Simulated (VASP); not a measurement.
# Sb (R-3m) in VASP: a series of runs

The runs below take Sb through relaxation of volume and atoms at fixed shape, single point, with PBEsol.

All numbers are computed with VASP 6.6.1; they aren't measurements. Logs are shortened: lines on timing, memory, paths and dates and some standing lists are left out, and cuts for length are marked.

### 1 The cell of the first run

It takes space group R-3m (No. 166, trigonal). Conventional cell: a = 4.308 Å, b = 4.308 Å, c = 11.274 Å, α = 90.00°, β = 90.00°, γ = 120.00°. Within 3.8 Å of Sb (site symmetry 3m) lie 6 Sb at 2.91 to 3.35 Å.

### 2 Relaxation of volume and atoms at fixed shape, PBEsol

INCAR reads:

```
SYSTEM = Sb
PREC = Accurate
ENCUT = 500
EDIFF = 1E-7
ISMEAR = -1
SIGMA = 0.1
LREAL = .False.
LASPH = .True.
NELM = 120
ALGO = Normal
ISIF = 8
LWAVE = .False.
LCHARG = .False.
GGA = PS
IBRION = 2
NSW = 50
EDIFFG = -0.01
GGA_COMPAT = .False.
NELMIN = 4
```

KPOINTS reads:

```
Automatic mesh
0
Gamma
  7 7 7
  0 0 0
```

POSCAR reads:

```
Sb
1.0
    2.1542000000      1.2437280000      3.7580000000
   -2.1542000000      1.2437280000      3.7580000000
    0.0000000000     -2.4874560000      3.7580000000
Sb
2
Direct
    0.2334900000      0.2334900000      0.2334900000
    0.7665100000      0.7665100000      0.7665100000
```

Potentials or basis: VASP PAW PBE potentials, release 64 (Sb).

Run with:

```sh
> cat potpaw_PBE.64/Sb/POTCAR > POTCAR
> mpirun -np 1 vasp_std > vasp.out
```

OUTCAR:

```text
SYSTEM = Sb
   PREC = Accurate
   ENCUT = 500
   EDIFF = 1E-7
   ISMEAR = -1
   LREAL = .False.
   LASPH = .True.
   NELM = 120
   ISIF = 8
   GGA = PS
   IBRION = 2
   NSW = 50
   EDIFFG = -0.01
   NELMIN = 4

 ion  position               nearest neighbor table
   1  0.233  0.233  0.233-   2 2.91   2 2.91   2 2.91   2 3.35   2 3.35   2 3.35
   2  0.767  0.767  0.767-   1 2.91   1 2.91   1 2.91   1 3.35   1 3.35   1 3.35

  LATTYP: Found a trigonal (rhomboedric) cell.
 ALAT       =     4.5066618442
 COS(alpha) =     0.5430253418

  Lattice vectors:

 A1 = (   2.1542000000,   1.2437280000,   3.7580000000)
 A2 = (  -2.1542000000,   1.2437280000,   3.7580000000)
 A3 = (   0.0000000000,  -2.4874560000,   3.7580000000)

Analysis of symmetry for initial positions (statically):
=====================================================================
 Subroutine PRICEL returns:
 Original cell was already a primitive cell.

 Routine SETGRP: Setting up the symmetry group for a
 trigonal (rhombohedral) supercell.

 Subroutine GETGRP returns: Found 12 space group operations
 (whereof 12 operations were pure point group operations)
 out of a pool of 12 trial point group operations.

The static configuration has the point symmetry D_3d.

Analysis of symmetry for dynamics (positions and initial velocities):
=====================================================================
 Subroutine PRICEL returns:
 Original cell was already a primitive cell.

 Routine SETGRP: Setting up the symmetry group for a
 trigonal (rhombohedral) supercell.

 Subroutine GETGRP returns: Found 12 space group operations
 (whereof 12 operations were pure point group operations)
 out of a pool of 12 trial point group operations.

The dynamic configuration has the point symmetry D_3d.

 Subroutine INISYM returns: Found 12 space group operations
 (whereof 12 operations are pure point group operations),
 and found     1 'primitive' translations

----------------------------------------------------------------------------------------

                                     Primitive cell

  volume of cell :      60.4115

  direct lattice vectors                    reciprocal lattice vectors
     2.154200000  1.243728000  3.758000000     0.232104726  0.134005720  0.088699663
    -2.154200000  1.243728000  3.758000000    -0.232104726  0.134005720  0.088699663
     0.000000000 -2.487456000  3.758000000     0.000000000 -0.268011441  0.088699663

  length of vectors
     4.506661844  4.506661844  4.506661886     0.282307929  0.282307929  0.282307922

  position of ions in fractional coordinates (direct lattice)
     0.233490000  0.233490000  0.233490000
     0.766510000  0.766510000  0.766510000

  ion indices of the primitive-cell ions
   primitive index   ion index
                 1           1
                 2           2

----------------------------------------------------------------------------------------

 KPOINTS: Automatic mesh

Automatic generation of k-mesh.
 Grid dimensions read from file:
 generate k-points for:    7    7    7

 Generating k-lattice:

  Cartesian coordinates                     Fractional coordinates (reciprocal lattice)
     0.033157818  0.019143674  0.012671380     0.142857143 -0.000000000  0.000000000
    -0.033157818  0.019143674  0.012671380    -0.000000000  0.142857143  0.000000000
     0.000000000 -0.038287349  0.012671380     0.000000000  0.000000000  0.142857143

  Length of vectors
     0.040329704  0.040329704  0.040329703

  Shift w.r.t. Gamma in fractional coordinates (k-lattice)
     0.000000000  0.000000000  0.000000000

 Subroutine IBZKPT returns following result:
 ===========================================

 Found     44 irreducible k-points:

 Following reciprocal coordinates:
            Coordinates               Weight
  0.000000  0.000000  0.000000      1.000000
  0.142857  0.000000  0.000000      6.000000
  0.285714 -0.000000  0.000000      6.000000
  0.428571 -0.000000  0.000000      6.000000
  0.142857  0.142857  0.000000      6.000000
  0.285714  0.142857  0.000000     12.000000
[... 16 lines left out ...]
  0.285714  0.285714  0.142857      6.000000
  0.428571  0.285714  0.142857     12.000000
 [... further k-points ...]
   k-points           NKPTS =     44   k-points in BZ     NKDIM =     44   number of bands    NBANDS=      9
   number of dos      NEDOS =    301   number of ions     NIONS =      2
   total plane-waves  NPLWV =  46656
   dimension x,y,z NGX =    36 NGY =   36 NGZ =   36
   dimension x,y,z NGXF=    72 NGYF=   72 NGZF=   72
   ions per type =               2
   NGX,Y,Z   is equivalent  to a cutoff of  13.28, 13.28, 13.28 a.u.
   NGXF,Y,Z  is equivalent  to a cutoff of  26.56, 26.56, 26.56 a.u.
 SYSTEM =  Sb
   PREC   = accura    normal or accurate (medium, high low for compatibility)
   ISTART =      0    job   : 0-new  1-cont  2-samecut
   ICHARG =      2    charge: 1-file 2-atom 10-const
   ISPIN  =      1    spin polarized calculation?
   LNONCOLLINEAR =      F non collinear calculations
   LSORBIT =      F    spin-orbit coupling
   LASPH  =      T    aspherical Exc in radial PAW
   ENCUT  =  500.0 eV  36.75 Ry    6.06 a.u.   8.22  8.22  8.22*2*pi/ulx,y,z
   NELM   =    120;   NELMIN=  4; NELMDL= -5     # of ELM steps
   EDIFF  = 0.1E-06   stopping-criterion for ELM
   LREAL  =      F    real-space projection
   EDIFFG = -.1E-01   stopping-criterion for IOM
   NSW    =     50    number of steps for IOM
   IBRION =      2    ionic relax: 0-MD 1-quasi-New 2-CG
   NFREE  =      1    steps in history (QN), initial steepest desc. (CG)
   ISIF   =      8    stress and relaxation
   ISYM   =      2    0-nonsym 1-usesym 2-fastsym
   POTIM  = 0.5000    time-step for ionic-motion
   TEBEG  =    0.0;   TEEND  =   0.0 temperature during run
   PSTRESS=    0.0 pullay stress
   NELECT =      10.0000    total number of electrons
   NUPDOWN=      -1.0000    fix difference up-down
   EMIN   =  10.00;   EMAX   =-10.00  energy-range for DOS
   EFERMI =   0.00;   METHOD = LEGACY
   ISMEAR =    -1;   SIGMA  =   0.10  broadening in eV -4-tet -1-fermi 0-gaus
   EFERMI_NEDOS =   21; number of points for ismear=-14 and -15
   IALGO  =     38    algorithm
   IMIX   =      4    mixing-type and parameters
     AMIX     =   0.40;   BMIX     =  1.00
     AMIX_MAG =   1.60;   BMIX_MAG =  1.00
  volume/ion in A,a.u.               =      30.21       203.84
  Fermi-wavevector in a.u.,A,eV,Ry     =   0.898880  1.698637 10.993305  0.807985
  Thomas-Fermi vector in A             =   2.021644
   LORBIT       =      0    0 simple, 1 ext, 2 COOP (PROOUT), +10 PAW based schemes
   GGA     = PS    functional components
   LHFCALC =     F    Hartree Fock is set to
   AEXX    =    0.0000 exact exchange contribution
   IVDW    =     0    specifies the selected vdW correction
   LEPSILON=     F    determine dielectric tensor
   LRPA    =     F    only Hartree local field effects (RPA)
 conjugate gradient relaxation of ions
 non-spin polarized calculation
  energy-cutoff  :      500.00
  volume of cell :       60.41
 maximum number of plane-waves:      1544
 NGX is ok and might be reduce to    36

--------------------------------------- Ionic step        1  -------------------------------------------

 number of electron      10.0000000 magnetization

 Free energy of the ion-electron system (eV)
  ---------------------------------------------------
  ext. energy  EPLUGINS =         0.00000000
  ---------------------------------------------------
  free energy    TOTEN  =        -9.13378315 eV

  energy without entropy =       -9.12558171  energy(sigma->0) =       -9.12968243

------------------------ aborting loop because EDIFF is reached ----------------------------------------

  FORCE on cell =-STRESS in cart. coord.  units (eV):
  Direction    XX          YY          ZZ          XY          YZ          ZX
  --------------------------------------------------------------------------------------
  -------------------------------------------------------------------------------------
  Total        0.1644410      0.1644410     -0.0763639     -0.0000000     -0.0000000      0.0000000
  in kB        4.3611508      4.3611511     -2.0252525     -0.0000000     -0.0000000      0.0000000
  external PRESSURE =       2.2323498 kB  Pullay stress =       0.0000000 kB
[... 129 lines left out ...]
  energy  without entropy=       -9.1268960510  energy(sigma->0) =       -9.13175622

--------------------------------------- Ionic step        5  -------------------------------------------

 number of electron      10.0000000 magnetization

 Free energy of the ion-electron system (eV)
  ---------------------------------------------------
  ext. energy  EPLUGINS =         0.00000000
  ---------------------------------------------------
  free energy    TOTEN  =        -9.13689828 eV

  energy without entropy =       -9.12640514  energy(sigma->0) =       -9.13165171

 E-fermi :   7.1090     XC(G=0):  -9.6966

 val. band max:        6.9566551304   @ k =   0.4286   0.2857   0.2857
 cond. band min:       7.2550337434   @ k =   0.4286  -0.0000   0.0000
 fundamental gap:      0.2983786130
 Fermi energy:         7.1090371006

 k-point     1 :       0.0000    0.0000    0.0000
  band No.  band energies     occupation
      1      -5.5433      2.00000
      2       2.4007      2.00000
      3       5.0698      2.00000
      4       5.4478      2.00000
      5       5.4478      2.00000
      6       9.4259      0.00000
      7       9.9460      0.00000
      8       9.9460      0.00000
      9      12.2207      0.00000
[... 265 lines left out ...]
 k-point    24 :       0.4286    0.2857    0.1429
  band No.  band energies     occupation
      1      -4.2362      2.00000
      2      -0.5264      2.00000
      3       3.2957      2.00000
      4       4.3613      2.00000
      5       5.8837      1.99999
      6       8.7011      0.00000
      7       9.8838      0.00000
      8      10.6113      0.00000
      9      11.8434      0.00000

 [... further k-points ...]

------------------------ aborting loop because EDIFF is reached ----------------------------------------

  FORCE on cell =-STRESS in cart. coord.  units (eV):
  Direction    XX          YY          ZZ          XY          YZ          ZX
  --------------------------------------------------------------------------------------
  -------------------------------------------------------------------------------------
  Total        0.1172968      0.1172968     -0.2037461      0.0000000      0.0000000      0.0000000
  in kB        3.1293976      3.1293979     -5.4358051      0.0000000      0.0000000      0.0000000
  external PRESSURE =       0.2743301 kB  Pullay stress =       0.0000000 kB
[... 17 lines left out ...]
  FREE ENERGIE OF THE ION-ELECTRON SYSTEM (eV)
  ---------------------------------------------------
  free  energy   TOTEN  =        -9.1368982847 eV

  energy  without entropy=       -9.1264051420  energy(sigma->0) =       -9.13165171

 reached required accuracy - stopping structural energy minimisation
```

It took 65 s on 1 thread of Intel Xeon (Emerald Rapids), shared host; peak memory 0.21 GiB.

What came out:

| Property | Result |
| --- | --- |
| Free energy | -9.1369 eV |
| Relaxed volume | 30.03 Å³/atom |
| Relaxed cell | a = 4.498 Å, b = 4.498 Å, c = 4.498 Å, α = 57.11°, β = 57.11°, γ = 57.11° |
| Space group after relaxing (to 0.1 Å) | R-3m (No. 166) |
| Energy gained by relaxing | 1.6 meV/atom |
| Ionic steps | 5 |
| Pressure after relaxing | 0.0 GPa |
| Largest force after relaxing | 0.005 eV/Å |

Forces in eV/Å, atoms in the order of the input:
```
Sb   0.000  0.000  0.005
Sb   0.000  0.000 -0.005
```

Step by step:
| step | energy change (eV) | largest force (eV/Å) | pressure (GPa) | volume (Å³) |
| --- | --- | --- | --- | --- |
| 1 | 0.0000 | 0.1659 | 0.22 | 60.41 |
| 2 | -0.0016 | 0.0568 | -0.35 | 60.78 |
| 3 | -0.0016 | 0.0533 | -0.37 | 60.79 |
| 4 | -0.0028 | 0.0254 | -0.15 | 60.37 |
| 5 | -0.0031 | 0.0054 | 0.03 | 60.05 |

Final structure:
```
Sb
1.0
     2.14993    1.24126    3.75056
    -2.14993    1.24126    3.75056
     0.00000   -2.48253    3.75056
Sb
2
Direct
  0.23530 0.23530 0.23530
  0.76470 0.76470 0.76470
```

Caveat: the PAW data sets were made with another functional, which shifts forces and pressure a little; spin-orbit coupling is left out, which moves the levels of the heavy elements.

### 3 Single point, PBEsol

This run uses another cell than the first one, of 30.00 Å³/atom.

INCAR reads:

```
PREC     = Accurate       # precision mode
ENCUT    = 500            # plane-wave cutoff, eV
EDIFF    = 1E-6           # SCF threshold, eV
ISMEAR   = -1             # smearing method
SIGMA    = 0.1            # smearing width, eV
LREAL    = F              # projectors in reciprocal space
LASPH    = T              # aspherical terms in the spheres
NELM     = 120            # most SCF steps
ALGO     = Normal         # electronic algorithm
ISIF     = 2              # what is computed and relaxed
LWAVE    = F              # write WAVECAR
LCHARG   = F              # write CHGCAR
GGA      = PS             # functional
NBANDS   = 12             # bands
GGA_COMPAT= F
```

KPOINTS reads:

```
Automatic mesh
0
Gamma
  7 7 7
```

POSCAR reads:

```
Sb
1.0
    2.1493073672      1.2409031870      3.7494647308
   -2.1493073672      1.2409031870      3.7494647308
    0.0000000000     -2.4818063740      3.7494647308
Sb
2
Direct
    0.2349176718      0.2349176718      0.2349176718
    0.7650823282      0.7650823282      0.7650823282
```

Potentials or basis: VASP PAW PBE potentials, release 64 (Sb).

Run with:

```sh
> cat potpaw_PBE.64/Sb/POTCAR > POTCAR
> mpirun -np 1 vasp_std > vasp.out
```

It took 21 s on 1 thread of Intel Xeon 8481C, shared host; peak memory 0.2 GiB.

Results (log left out):

```
Free energy   : -9.1366 eV
Pressure      : 0.2 GPa
Largest force : 0.048 eV/Å
```

Forces on the atoms (eV/Å):
```
Sb   0.000  0.000  0.048
Sb   0.000  0.000 -0.048
```

Stress tensor (GPa, compression positive):
```
 0.48  0.00  0.00
 0.00  0.48  0.00
 0.00  0.00 -0.36
```

Levels at points of the mesh, in eV from the Fermi level:
```csv
k point,band 1,band 2,band 3,band 4,band 5,band 6,band 7,band 8,band 9,band 10
"(0.00, 0.00, 0.00)",-12.67,-4.71,-2.04,-1.68,-1.68,2.28,2.82,2.82,5.11,5.11
```

Caveat: the PAW data sets were made with another functional, which shifts forces and pressure a little; spin-orbit coupling is left out, which moves the levels of the heavy elements.
